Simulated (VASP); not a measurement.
# WC (P-6m2) in VASP: single point with PBEsol

Aim: the single point of WC with PBEsol.

Everything below comes from runs of VASP 6.6.1. Logs are shortened: lines on timing, memory, paths and dates and some standing lists are left out, and cuts for length are marked.

### Step 1. The cell of the first run

It takes space group P-6m2 (No. 187, hexagonal). Conventional cell: a = 2.907 Å, b = 2.907 Å, c = 2.837 Å, α = 90.00°, β = 90.00°, γ = 120.00°. Within 3.0 Å of W (site symmetry -6m2) lie 6 C at 2.20 Å and 8 W at 2.84 to 2.91 Å. Within 3.0 Å of C (site symmetry -6m2) lie 6 W at 2.20 Å and 8 C at 2.84 to 2.91 Å.

### Step 2. Single point, PBEsol

INCAR

```
PREC     = Accurate       # precision mode
ENCUT    = 600            # plane-wave cutoff, eV
EDIFF    = 1E-6           # SCF threshold, eV
ISMEAR   = 1              # smearing method
SIGMA    = 0.1            # smearing width, eV
LREAL    = False          # projectors in reciprocal space
LASPH    = True           # aspherical terms in the spheres
NELM     = 120            # most SCF steps
ALGO     = Normal         # electronic algorithm
ISIF     = 2              # what is computed and relaxed
LWAVE    = False          # write WAVECAR
LCHARG   = False          # write CHGCAR
GGA      = PS             # functional
NBANDS   = 16             # bands
GGA_COMPAT= False
```

KPOINTS

```
Automatic mesh
0
Gamma
  9 9 8
```

POSCAR

```
WC
1.0
    2.9065000000      0.0000000000      0.0000000000
   -1.4532500000      2.5171030000      0.0000000000
    0.0000000000      0.0000000000      2.8366000000
W C
1 1
Direct
    0.0000000000      0.0000000000      0.0000000000
    0.6666666667      0.3333333333      0.5000000000
```

Potentials or basis: VASP PAW PBE potentials, release 64 (W_sv, C).

The run is started by

```bash
cat potpaw_PBE.64/W_sv/POTCAR potpaw_PBE.64/C/POTCAR > POTCAR
mpirun -np 1 vasp_std > vasp.out
```

OUTCAR:

```text
PREC = Accurate
   ENCUT = 600
   EDIFF = 1E-6
   ISMEAR = 1
   LREAL = False
   LASPH = True
   NELM = 120
   ISIF = 2
   GGA = PS

 ion  position               nearest neighbor table
   1  0.000  0.000  0.000-   2 2.20   2 2.20   2 2.20   2 2.20   2 2.20   2 2.20
   2  0.667  0.333  0.500-   1 2.20   1 2.20   1 2.20   1 2.20   1 2.20   1 2.20

  LATTYP: Found a hexagonal cell.
 ALAT       =     2.9065000000
 C/A-ratio  =     0.9759504559

  Lattice vectors:

 A1 = (   2.9065000000,   0.0000000000,   0.0000000000)
 A2 = (  -1.4532500000,   2.5171030000,   0.0000000000)
 A3 = (   0.0000000000,   0.0000000000,   2.8366000000)

Analysis of symmetry for initial positions (statically):
=====================================================================
 Subroutine PRICEL returns:
 Original cell was already a primitive cell.

 Routine SETGRP: Setting up the symmetry group for a
 hexagonal supercell.

 Subroutine GETGRP returns: Found 12 space group operations
 (whereof 12 operations were pure point group operations)
 out of a pool of 24 trial point group operations.

The static configuration has the point symmetry D_3h.

Analysis of symmetry for dynamics (positions and initial velocities):
=====================================================================
 Subroutine PRICEL returns:
 Original cell was already a primitive cell.

 Routine SETGRP: Setting up the symmetry group for a
 hexagonal supercell.

 Subroutine GETGRP returns: Found 12 space group operations
 (whereof 12 operations were pure point group operations)
 out of a pool of 24 trial point group operations.

The dynamic configuration has the point symmetry D_3h.

 Subroutine INISYM returns: Found 12 space group operations
 (whereof 12 operations are pure point group operations),
 and found     1 'primitive' translations

----------------------------------------------------------------------------------------

                                     Primitive cell

  volume of cell :      20.7525

  direct lattice vectors                    reciprocal lattice vectors
[... 75 lines left out ...]
   NGX,Y,Z   is equivalent  to a cutoff of  13.73, 13.73, 14.07 a.u.
   NGXF,Y,Z  is equivalent  to a cutoff of  27.46, 27.46, 28.13 a.u.
 SYSTEM =  unknown system
   PREC   = accura    normal or accurate (medium, high low for compatibility)
   ISTART =      0    job   : 0-new  1-cont  2-samecut
   ICHARG =      2    charge: 1-file 2-atom 10-const
   ISPIN  =      1    spin polarized calculation?
   LNONCOLLINEAR =      F non collinear calculations
   LSORBIT =      F    spin-orbit coupling
   LASPH  =      T    aspherical Exc in radial PAW
   ENCUT  =  600.0 eV  44.10 Ry    6.64 a.u.   5.81  5.81  5.67*2*pi/ulx,y,z
   NELM   =    120;   NELMIN=  2; NELMDL= -5     # of ELM steps
   EDIFF  = 0.1E-05   stopping-criterion for ELM
   LREAL  =      F    real-space projection
   EDIFFG = 0.1E-04   stopping-criterion for IOM
   NSW    =      0    number of steps for IOM
   IBRION =     -1    ionic relax: 0-MD 1-quasi-New 2-CG
   NFREE  =      0    steps in history (QN), initial steepest desc. (CG)
   ISIF   =      2    stress and relaxation
   ISYM   =      2    0-nonsym 1-usesym 2-fastsym
   POTIM  = 0.5000    time-step for ionic-motion
   TEBEG  =    0.0;   TEEND  =   0.0 temperature during run
   PSTRESS=    0.0 pullay stress
   NELECT =      18.0000    total number of electrons
   NUPDOWN=      -1.0000    fix difference up-down
   EMIN   =  10.00;   EMAX   =-10.00  energy-range for DOS
   EFERMI =   0.00;   METHOD = LEGACY
   ISMEAR =     1;   SIGMA  =   0.10  broadening in eV -4-tet -1-fermi 0-gaus
   EFERMI_NEDOS =   21; number of points for ismear=-14 and -15
   IALGO  =     38    algorithm
   IMIX   =      4    mixing-type and parameters
     AMIX     =   0.40;   BMIX     =  1.00
     AMIX_MAG =   1.60;   BMIX_MAG =  1.00
  volume/ion in A,a.u.               =      10.38        70.02
  Fermi-wavevector in a.u.,A,eV,Ry     =   1.561262  2.950358 33.164743  2.437540
  Thomas-Fermi vector in A             =   2.664353
   LORBIT       =      0    0 simple, 1 ext, 2 COOP (PROOUT), +10 PAW based schemes
   GGA     = PS    functional components
   LHFCALC =     F    Hartree Fock is set to
   AEXX    =    0.0000 exact exchange contribution
   IVDW    =     0    specifies the selected vdW correction
   LEPSILON=     F    determine dielectric tensor
   LRPA    =     F    only Hartree local field effects (RPA)
 non-spin polarized calculation
 Methfessel and Paxton  Order N= 1 SIGMA  =   0.10
  energy-cutoff  :      600.00
  volume of cell :       20.75
 maximum number of plane-waves:       704
 NGX is ok and might be reduce to    24

 number of electron      18.0000000 magnetization

 Free energy of the ion-electron system (eV)
  ---------------------------------------------------
  ext. energy  EPLUGINS =         0.00000000
  ---------------------------------------------------
  free energy    TOTEN  =       -23.89985612 eV

  energy without entropy =      -23.89977720  energy(sigma->0) =      -23.89982982

 E-fermi :  10.9229     XC(G=0): -13.9281

 val. band max:       10.8391501179   @ k =   0.1111  -0.0000   0.3750
 cond. band min:      10.9445236983   @ k =   0.4444   0.0000   0.5000
 fundamental gap:      0.1053735803
 Fermi energy:        10.9229125487

 k-point     1 :       0.0000    0.0000    0.0000
  band No.  band energies     occupation
      1     -62.9918      2.00000
      2     -26.9913      2.00000
      3     -26.8703      2.00000
      4     -26.8703      2.00000
      5      -3.5050      2.00000
      6       6.6023      2.00000
[... 433 lines left out ...]
      3     -27.4033      2.00000
      4     -26.9686      2.00000
      5       0.5707      2.00000
      6       4.9258      2.00000
[... 8 lines left out ...]
     15      25.9962      0.00000
     16      26.7268      0.00000

 [... further k-points ...]
[... 5 lines left out ...]
  --------------------------------------------------------------------------------------
  -------------------------------------------------------------------------------------
  Total       -0.2559651     -0.2559651     -0.3688300      0.0000000      0.0000000      0.0000000
  in kB      -19.7615908    -19.7615934    -28.4752374      0.0000000      0.0000000      0.0000000
  external PRESSURE =     -22.6661405 kB  Pullay stress =       0.0000000 kB

 VOLUME and BASIS-vectors are now :
 -----------------------------------------------------------------------------
  energy-cutoff  :      600.00
  volume of cell :       20.75
      direct lattice vectors                 reciprocal lattice vectors
     2.906500000  0.000000000  0.000000000     0.344056425  0.198641057  0.000000000
    -1.453250000  2.517103000  0.000000000     0.000000000  0.397282114  0.000000000
     0.000000000  0.000000000  2.836600000     0.000000000  0.000000000  0.352534725

 POSITION                                       TOTAL-FORCE (eV/Angst)
 -----------------------------------------------------------------------------------
      0.00000      0.00000      0.00000         0.000000     -0.000000      0.000000
      1.45325      0.83903      1.41830        -0.000000      0.000000      0.000000
 -----------------------------------------------------------------------------------
    total drift:                                0.000000      0.000001      0.000000

  FREE ENERGIE OF THE ION-ELECTRON SYSTEM (eV)
  ---------------------------------------------------
  free  energy   TOTEN  =       -23.8998561209 eV

  energy  without entropy=      -23.8997772038  energy(sigma->0) =      -23.89982982
```

OSZICAR:

```text
N       E                     dE             d eps       ncg     rms          rms(c)
DAV:   1     0.115342011178E+03    0.11534E+03   -0.10189E+04  1920   0.138E+03
DAV:   2    -0.233455772462E+02   -0.13869E+03   -0.13406E+03  2280   0.360E+02
DAV:   3    -0.267908910781E+02   -0.34453E+01   -0.34286E+01  2120   0.525E+01
DAV:   4    -0.268100160105E+02   -0.19125E-01   -0.19123E-01  2488   0.433E+00
DAV:   5    -0.268101454410E+02   -0.12943E-03   -0.12943E-03  2168   0.349E-01    0.331E+01
DAV:   6    -0.240082898413E+02    0.28019E+01   -0.52811E+00  2328   0.249E+01    0.912E+00
DAV:   7    -0.239336307412E+02    0.74659E-01   -0.37261E-01  2000   0.478E+00    0.632E+00
DAV:   8    -0.239011913532E+02    0.32439E-01   -0.67528E-02  2168   0.208E+00    0.896E-01
DAV:   9    -0.239000203208E+02    0.11710E-02   -0.31498E-03  2088   0.418E-01    0.121E-01
DAV:  10    -0.238998590261E+02    0.16129E-03   -0.32819E-04  2320   0.214E-01    0.546E-02
DAV:  11    -0.238998573934E+02    0.16328E-05   -0.22661E-05  2104   0.424E-02    0.106E-02
DAV:  12    -0.238998561531E+02    0.12403E-05   -0.36916E-06  2192   0.150E-02    0.140E-03
DAV:  13    -0.238998561209E+02    0.32192E-07   -0.15166E-07  1064   0.311E-03
   1 F= -.23899856E+02 E0= -.23899830E+02  d E =-.789171E-04
```

It took 22 s on 1 thread of Intel Xeon 8259CL, shared host; peak memory 0.16 GiB.

Results:

```
Free energy            : -23.8999 eV
Pressure               : -2.3 GPa
Band gap on the k mesh : zero (bands 9 and 10 overlap by 1.21 eV)
```

Stress tensor (GPa, compression positive):
```
-1.98  0.00  0.00
 0.00 -1.98  0.00
 0.00  0.00 -2.85
```

Levels at points of the mesh, in eV from the Fermi level:
| k point | band 6 | band 7 | band 8 | band 9 | band 10 | band 11 | band 12 | band 13 |
| --- | --- | --- | --- | --- | --- | --- | --- | --- |
| (0.00, 0.00, 0.00) | -4.32 | -3.32 | -3.32 | 0.11 | 3.24 | 3.24 | 5.66 | 5.66 |
| (0.00, 0.00, 0.50) | -8.66 | -2.01 | -2.01 | -0.57 | -0.57 | 3.70 | 4.53 | 4.53 |

Caveat: the PAW data sets were made with another functional, which shifts forces and pressure a little; spin-orbit coupling is left out, which moves the levels of the heavy elements.

The gap in the log of VASP goes by the Fermi energy; the results here count the filled bands.